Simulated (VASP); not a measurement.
# Al12HC in VASP: notebook

The runs below take Al12HC through single point, with PBEsol.

All numbers are computed with VASP 6.6.1; they aren't measurements. Logs are shortened: lines on timing, memory, paths and dates and some standing lists are left out, and cuts for length are marked.

### Step 1. The cell of the first run

The cell holds a slab with vacuum, 14 atoms: a = 5.728 Å, b = 5.728 Å, c = 16.677 Å, α = 90.00°, β = 90.00°, γ = 60.00°.

### Step 2. Single point, PBEsol

Contents of INCAR:

```
SYSTEM = Al12HC
PREC = Accurate
ENCUT = 520
EDIFF = 1E-6
ISMEAR = -1
SIGMA = 0.05
LREAL = .FALSE.
LASPH = .TRUE.
NELM = 120
ALGO = Normal
ISIF = 2
LWAVE = .FALSE.
LCHARG = .TRUE.
GGA = PS
LELF = .TRUE.
LVHAR = .TRUE.
NBANDS = 34
GGA_COMPAT = .FALSE.
NELMDL = -8
```

Contents of KPOINTS:

```
regular mesh
0
G
  1 1 1
  0 0 0
```

Contents of POSCAR:

```
Al12HC
1.0
    5.7275650000      0.0000000000      0.0000000000
    2.8637820000      4.9602170000      0.0000000000
    0.0000000000      0.0000000000     16.6765370000
Al C H
12 1 1
Direct
    0.1666666208      0.1666667003      0.0599644878
    0.6666667081      0.1666667003      0.0599644878
    0.1666666712      0.6666665995      0.0599644878
    0.6666667585      0.6666665995      0.0599644878
   -0.1537601269      0.3135455566      0.1856416593
    0.3360503958      0.3340301442      0.1829166331
   -0.1478234423      0.8154899272      0.1857936693
    0.3383847469      0.8169390573      0.1851239259
    0.0293071384     -0.0435579734      0.3168719021
    0.5123171608     -0.0085302720      0.3071290520
    0.0107983380      0.4770275171      0.3079825866
    0.5244627178      0.4792752011      0.3061035993
    0.2061077045      0.6051140505      0.3737511571
    0.2784341975      0.5000984836      0.4316140096
```

Potentials or basis: VASP PAW PBE potentials, release 64 (Al, C, H).

Started as:

```
$ cat potpaw_PBE.64/Al/POTCAR potpaw_PBE.64/C/POTCAR potpaw_PBE.64/H/POTCAR > POTCAR
$ mpirun -np 1 vasp_gam > vasp.out
```

OUTCAR:

```text
SYSTEM = Al12HC
   PREC = Accurate
   ENCUT = 520
   EDIFF = 1E-6
   ISMEAR = -1
   LREAL = .FALSE.
   LASPH = .TRUE.
   NELM = 120
   ISIF = 2
   GGA = PS
   NELMDL = -8

 ion  position               nearest neighbor table
   1  0.167  0.167  0.060-   5 2.63   6 2.64   8 2.71   2 2.86   4 2.86   3 2.86   3 2.86   2 2.86
                             4 2.86
   2  0.667  0.167  0.060-   6 2.63   5 2.65   7 2.73   1 2.86   4 2.86   3 2.86   3 2.86   4 2.86
                             1 2.86
   3  0.167  0.667  0.060-   7 2.62   8 2.63   6 2.63   4 2.86   1 2.86   2 2.86   2 2.86   1 2.86
                             4 2.86
   4  0.667  0.667  0.060-   8 2.65   7 2.68   5 2.73   3 2.86   1 2.86   2 2.86   2 2.86   3 2.86
                             1 2.86
   5  0.846  0.314  0.186-  12 2.57  11 2.61   1 2.63   2 2.65   4 2.73   9 2.82   8 2.83   7 2.84
                             6 2.87   6 2.87   7 2.89   8 2.90
   6  0.336  0.334  0.183-   2 2.63   3 2.63  11 2.64  12 2.64   1 2.64  10 2.68   7 2.76   8 2.77
                             5 2.87   5 2.87   8 2.96   7 2.96
   7  0.852  0.815  0.186-   3 2.62  10 2.63  11 2.64   4 2.68   9 2.70   2 2.73   6 2.76   8 2.79
                             5 2.84   5 2.89   8 2.94   6 2.96
   8  0.338  0.817  0.185-  12 2.62   3 2.63   4 2.65  10 2.67   9 2.68   1 2.71   6 2.77   7 2.79
                             5 2.83   5 2.90   7 2.94   6 2.96
   9  0.029  0.956  0.317-  13 1.98   8 2.68   7 2.70  12 2.79  11 2.80   5 2.82  10 2.87  10 2.88
                            11 2.93  12 2.95
  10  0.512  0.991  0.307-   7 2.63   8 2.67   6 2.68  11 2.83  12 2.83   9 2.87   9 2.88  12 2.90
                            11 2.90
  11  0.011  0.477  0.308-  13 1.95   5 2.61   6 2.64   7 2.64  12 2.78   9 2.80  10 2.83  10 2.90
                             9 2.93  12 2.95
  12  0.524  0.479  0.306-  13 1.95   5 2.57   8 2.62   6 2.64  11 2.78   9 2.79  10 2.83  10 2.90
                            11 2.95   9 2.95
  13  0.206  0.605  0.374-  14 1.10  12 1.95  11 1.95   9 1.98
  14  0.278  0.500  0.432-  13 1.10

  LATTYP: Found a hexagonal cell.
 ALAT       =     5.7275649303
 C/A-ratio  =     2.9116277516

  Lattice vectors:

 A1 = (  -2.8637820000,  -4.9602170000,   0.0000000000)
 A2 = (   5.7275650000,   0.0000000000,   0.0000000000)
 A3 = (   0.0000000000,   0.0000000000,  16.6765370000)

Analysis of symmetry for initial positions (statically):
=====================================================================
 Subroutine PRICEL returns:
 Original cell was already a primitive cell.

 Routine SETGRP: Setting up the symmetry group for a
 hexagonal supercell.
[... 135 lines left out ...]
   EFERMI_NEDOS =   21; number of points for ismear=-14 and -15
   IALGO  =     38    algorithm
   IMIX   =      4    mixing-type and parameters
     AMIX     =   0.40;   BMIX     =  1.00
     AMIX_MAG =   1.60;   BMIX_MAG =  1.00
  volume/ion in A,a.u.               =      33.84       228.37
  Fermi-wavevector in a.u.,A,eV,Ry     =   0.724120  1.368389  7.134213  0.524350
  Thomas-Fermi vector in A             =   1.814509
   LORBIT       =      0    0 simple, 1 ext, 2 COOP (PROOUT), +10 PAW based schemes
   GGA     = PS    functional components
   LHFCALC =     F    Hartree Fock is set to
   AEXX    =    0.0000 exact exchange contribution
   IVDW    =     0    specifies the selected vdW correction
   LEPSILON=     F    determine dielectric tensor
   LRPA    =     F    only Hartree local field effects (RPA)
 non-spin polarized calculation
  energy-cutoff  :      520.00
  volume of cell :      473.78
 maximum number of plane-waves:      6398
 NGX is ok and might be reduce to    42

 number of electron      41.0000000 magnetization

 Free energy of the ion-electron system (eV)
  ---------------------------------------------------
  ext. energy  EPLUGINS =         0.00000000
  ---------------------------------------------------
  free energy    TOTEN  =       -65.71357424 eV

  energy without entropy =      -65.59466759  energy(sigma->0) =      -65.65412092

 E-fermi :   1.2146     XC(G=0):  -5.3554

 val. band max:        0.2023938507   @ k =   0.0000   0.0000   0.0000
 cond. band min:       1.2626466309   @ k =   0.0000   0.0000   0.0000
 fundamental gap:      1.0602527801
 Fermi energy:         1.2145715386

 k-point     1 :       0.0000    0.0000    0.0000
  band No.  band energies     occupation
      1     -10.9228      2.00000
      2      -9.3928      2.00000
      3      -7.2050      2.00000
      4      -4.8579      2.00000
      5      -4.2380      2.00000
      6      -4.0847      2.00000
[... 24 lines left out ...]
     31       4.7605      0.00000
     32       4.8566      0.00000
 [bands above 32 left out]

------------------------ aborting loop because EDIFF is reached ----------------------------------------

  FORCE on cell =-STRESS in cart. coord.  units (eV):
  Direction    XX          YY          ZZ          XY          YZ          ZX
  --------------------------------------------------------------------------------------
  -------------------------------------------------------------------------------------
  Total        4.9380026      4.0011188      3.7212655      0.0379006      2.6750114     -0.8455671
  in kB       16.6988022     13.5305502     12.5841724      0.1281681      9.0460638     -2.8594471
  external PRESSURE =      14.2711750 kB  Pullay stress =       0.0000000 kB

 VOLUME and BASIS-vectors are now :
 -----------------------------------------------------------------------------
  energy-cutoff  :      520.00
  volume of cell :      473.78
      direct lattice vectors                 reciprocal lattice vectors
     5.727565000  0.000000000  0.000000000     0.174594265 -0.100802024  0.000000000
     2.863782000  4.960217000  0.000000000     0.000000000  0.201604083  0.000000000
     0.000000000  0.000000000 16.676537000     0.000000000  0.000000000  0.059964488

 POSITION                                       TOTAL-FORCE (eV/Angst)
 -----------------------------------------------------------------------------------
      1.43189      0.82670      1.00000         0.371760     -0.109748      0.014709
      4.29567      0.82670      1.00000        -0.330644     -0.116274      0.036854
      2.86378      3.30681      1.00000         0.060561     -0.271805     -0.966150
      5.72757      3.30681      1.00000         0.017058      0.138981      0.191042
      5.74482      1.55525      3.09586         0.020421     -0.018886      0.008793
      2.88134      1.65686      3.05042         0.006897     -0.024859      0.007893
      7.21628      4.04501      3.09840        -0.000291      0.003583      0.026090
      4.27766      4.05219      3.08723         0.011754      0.005568      0.028487
      2.90690      4.74416      5.28433        -0.019382     -0.002050      0.074507
      5.77368      4.91790      5.12185        -0.032102     -0.033062      0.048105
      1.42795      2.36616      5.13608        -0.001536     -0.046103      0.047508
      4.37643      2.37731      5.10475         0.019945     -0.059244      0.039907
      2.91341      3.00150      6.23288         0.015220     -0.016066      0.016323
      3.02692      2.48060      7.19783        -0.139662      0.549964      0.425932
 -----------------------------------------------------------------------------------
    total drift:                                0.000032      0.000075     -0.000016

  FREE ENERGIE OF THE ION-ELECTRON SYSTEM (eV)
  ---------------------------------------------------
  free  energy   TOTEN  =       -65.7135742404 eV

  energy  without entropy=      -65.5946675906  energy(sigma->0) =      -65.65412092
```

stdout:

```text
POSCAR found type information on POSCAR AlC H
 POSCAR found :  3 types and      14 ions
 scaLAPACK will be used
 -----------------------------------------------------------------------------
|                                                                             |
|                                                                             |
|     You enforced a specific xc type in the INCAR file but a different       |
|     I HOPE YOU KNOW WHAT YOU ARE DOING!                                     |
|                                                                             |
 -----------------------------------------------------------------------------

 LDA part: xc-table for (Slater+PW92), standard interpolation
 POSCAR, INCAR and KPOINTS ok, starting setup
 FFT: planning ... GRIDC
 FFT: planning ... GRID_SOFT
 FFT: planning ... GRID
 WAVECAR not read
 entering main loop
```

It took 84 s on 1 thread of Intel Xeon 8481C, shared host; peak memory 0.6 GiB.

Results:

* Free energy: -65.7136 eV
* Largest force: 1.005 eV/Å
* Band gap on the k mesh: zero (an odd number of electrons rules out a gap without spin polarisation)

Forces in eV/Å, atoms in the order of the input:
```
Al   0.372 -0.110  0.015
Al  -0.331 -0.116  0.037
Al   0.061 -0.272 -0.966
Al   0.017  0.139  0.191
Al   0.020 -0.019  0.009
Al   0.007 -0.025  0.008
Al   0.000  0.004  0.026
Al   0.012  0.006  0.028
Al  -0.019 -0.002  0.075
Al  -0.032 -0.033  0.048
Al  -0.002 -0.046  0.048
Al   0.020 -0.059  0.040
C    0.015 -0.016  0.016
H   -0.140  0.550  0.426
```

Levels at points of the mesh, in eV from the Fermi level:
| k point | band 17 | band 18 | band 19 | band 20 | band 21 | band 22 | band 23 | band 24 |
| --- | --- | --- | --- | --- | --- | --- | --- | --- |
| (0.00, 0.00, 0.00) | -2.48 | -1.76 | -1.62 | -1.01 | 0.05 | 0.07 | 0.20 | 1.36 |

Caveat: the k points lie up to 1.27 Å⁻¹ apart, too coarse for converged energies and pressures of a metal; there is no dipole correction, which matters where the two faces differ; the PAW data sets were made with another functional, which shifts forces and pressure a little.

### Step 3. Single point, PBEsol

Contents of INCAR:

```
SYSTEM = Al12HC
ALGO = Normal
EDIFF = 1E-6
ENCUT = 520
GGA = PS
GGA_COMPAT = .False.
ISIF = 2
ISMEAR = -1
LASPH = .True.
LCHARG = .False.
LREAL = .False.
LWAVE = .False.
NBANDS = 34
NELM = 120
NELMDL = -8
PREC = Accurate
SIGMA = 0.05
```

Contents of KPOINTS:

```
k-points
0
Gamma
  1 1 1
  0 0 0
```

Contents of POSCAR:

```
Al12HC
1.0
    5.7275650000      0.0000000000      0.0000000000
    2.8637820000      4.9602170000      0.0000000000
    0.0000000000      0.0000000000     16.6765370000
Al C H
12 1 1
Direct
    0.1666666208      0.1666667003      0.0599644878
    0.6666667081      0.1666667003      0.0599644878
    0.1666666712      0.6666665995      0.0599644878
    0.6666667585      0.6666665995      0.0599644878
   -0.1737504228      0.3262496379      0.1946654752
    0.3202394074      0.3257339346      0.2098869208
   -0.1742661304      0.8202393161      0.2098869208
    0.3333962972      0.8333962002      0.1961831764
   -0.0135349422      0.0532125913      0.3300476592
    0.4738110376     -0.0261889752      0.3619592605
    0.0571608008      0.5571607049      0.3616581788
    0.5532125241      0.4864652091      0.3300476592
    0.2680688515      0.7680690179      0.3906884265
    0.6716897403      0.1716898676      0.3875948586
```

Potentials or basis: VASP PAW PBE potentials, release 64 (Al, C, H).

Started as:

```
$ cat potpaw_PBE.64/Al/POTCAR potpaw_PBE.64/C/POTCAR potpaw_PBE.64/H/POTCAR > POTCAR
$ mpirun -np 1 vasp_gam > vasp.out
```

OUTCAR:

```text
SYSTEM = Al12HC
   EDIFF = 1E-6
   ENCUT = 520
   GGA = PS
   ISIF = 2
   ISMEAR = -1
   LASPH = .True.
   LREAL = .False.
   NELM = 120
   NELMDL = -8
   PREC = Accurate

 ion  position               nearest neighbor table
   1  0.167  0.167  0.060-   8 2.81   5 2.81   2 2.86   4 2.86   3 2.86   3 2.86   2 2.86   4 2.86
                             6 2.94
   2  0.667  0.167  0.060-   5 2.75   1 2.86   4 2.86   3 2.86   3 2.86   4 2.86   1 2.86   6 3.03
                             7 3.03
   3  0.167  0.667  0.060-   8 2.81   4 2.86   1 2.86   2 2.86   2 2.86   1 2.86   4 2.86   6 3.02
                             7 3.02
   4  0.667  0.667  0.060-   8 2.81   5 2.81   3 2.86   1 2.86   2 2.86   2 2.86   3 2.86   1 2.86
                             7 2.94
   5  0.826  0.326  0.195-   9 2.64  12 2.64   2 2.75   4 2.81   1 2.81   7 2.84   6 2.84   8 2.86
                             8 2.86   6 2.91   7 2.91
   6  0.320  0.326  0.210-   8 2.79  12 2.81   7 2.83   5 2.84   7 2.90  11 2.90   5 2.91   1 2.94
[... 246 lines left out ...]

  FORCE on cell =-STRESS in cart. coord.  units (eV):
  Direction    XX          YY          ZZ          XY          YZ          ZX
  --------------------------------------------------------------------------------------
  -------------------------------------------------------------------------------------
  Total        2.9561491      2.0433813    -20.6521822      0.7904803     -0.1457046     -0.2523677
  in kB        9.9967850      6.9100855    -69.8393124      2.6731605     -0.4927281     -0.8534299
  external PRESSURE =     -17.6441473 kB  Pullay stress =       0.0000000 kB

 VOLUME and BASIS-vectors are now :
 -----------------------------------------------------------------------------
  energy-cutoff  :      520.00
  volume of cell :      473.78
      direct lattice vectors                 reciprocal lattice vectors
     5.727565000  0.000000000  0.000000000     0.174594265 -0.100802024  0.000000000
     2.863782000  4.960217000  0.000000000     0.000000000  0.201604083  0.000000000
     0.000000000  0.000000000 16.676537000     0.000000000  0.000000000  0.059964488

 POSITION                                       TOTAL-FORCE (eV/Angst)
 -----------------------------------------------------------------------------------
      1.43189      0.82670      1.00000         0.143379     -0.336009      1.177094
      4.29567      0.82670      1.00000        -0.074714     -0.043136      1.353136
      2.86378      3.30681      1.00000         0.131850      0.076124      1.046028
      5.72757      3.30681      1.00000        -0.219302      0.292174      1.177094
      5.66671      1.61827      3.24635        -0.121448     -0.070118     -0.367921
      2.76702      1.61571      3.50019         0.273947      0.264352     -0.136378
      7.07843      4.06856      3.50019         0.365909      0.105069     -0.136378
      4.29621      4.13383      3.27166        -0.313155     -0.180800     -0.033441
      5.80243      0.26395      5.50405        -0.200925      0.279533     -1.303334
      5.50257      4.83031      6.03623         0.241669      0.139527     -0.985062
      1.92298      2.76364      6.03121        -0.477268     -0.275551     -0.679580
      4.56169      2.41297      5.50405         0.141620     -0.313773     -1.303334
      3.73496      3.80979      6.51533        -0.169427     -0.097819      0.680960
      4.33883      0.85162      6.46374         0.277866      0.160426     -0.488885
 -----------------------------------------------------------------------------------
    total drift:                                0.000064     -0.000118     -0.000095

  FREE ENERGIE OF THE ION-ELECTRON SYSTEM (eV)
  ---------------------------------------------------
  free  energy   TOTEN  =       -62.5064010336 eV

  energy  without entropy=      -62.4241010625  energy(sigma->0) =      -62.46525105
```

Wall time 60 s (1 thread of Intel Xeon 8481C, shared host); peak memory 0.6 GiB.

Results:

```
Free energy            : -62.5064 eV
Largest force          : 1.356 eV/Å
Band gap on the k mesh : zero (an odd number of electrons rules out a gap without spin polarisation)
```

Forces on the atoms (eV/Å):
```
Al   0.143 -0.336  1.177
Al  -0.075 -0.043  1.353
Al   0.132  0.076  1.046
Al  -0.219  0.292  1.177
Al  -0.121 -0.070 -0.368
Al   0.274  0.264 -0.136
Al   0.366  0.105 -0.136
Al  -0.313 -0.181 -0.033
Al  -0.201  0.280 -1.303
Al   0.242  0.140 -0.985
Al  -0.477 -0.276 -0.680
Al   0.142 -0.314 -1.303
C   -0.169 -0.098  0.681
H    0.278  0.160 -0.489
```

Levels at points of the mesh, in eV from the Fermi level:
```tsv
k point	band 17	band 18	band 19	band 20	band 21	band 22	band 23	band 24	band 25	band 26
(0.00, 0.00, 0.00)	-0.95	-0.74	-0.49	-0.18	-0.01	0.51	0.53	1.78	2.34	2.53
```

Caveat: the k points lie up to 1.27 Å⁻¹ apart, too coarse for converged energies and pressures of a metal; there is no dipole correction, which matters where the two faces differ; the PAW data sets were made with another functional, which shifts forces and pressure a little.

(Part 1 of 2 ends here.)

The gap in the log of VASP goes by the Fermi energy; the results here count the filled bands.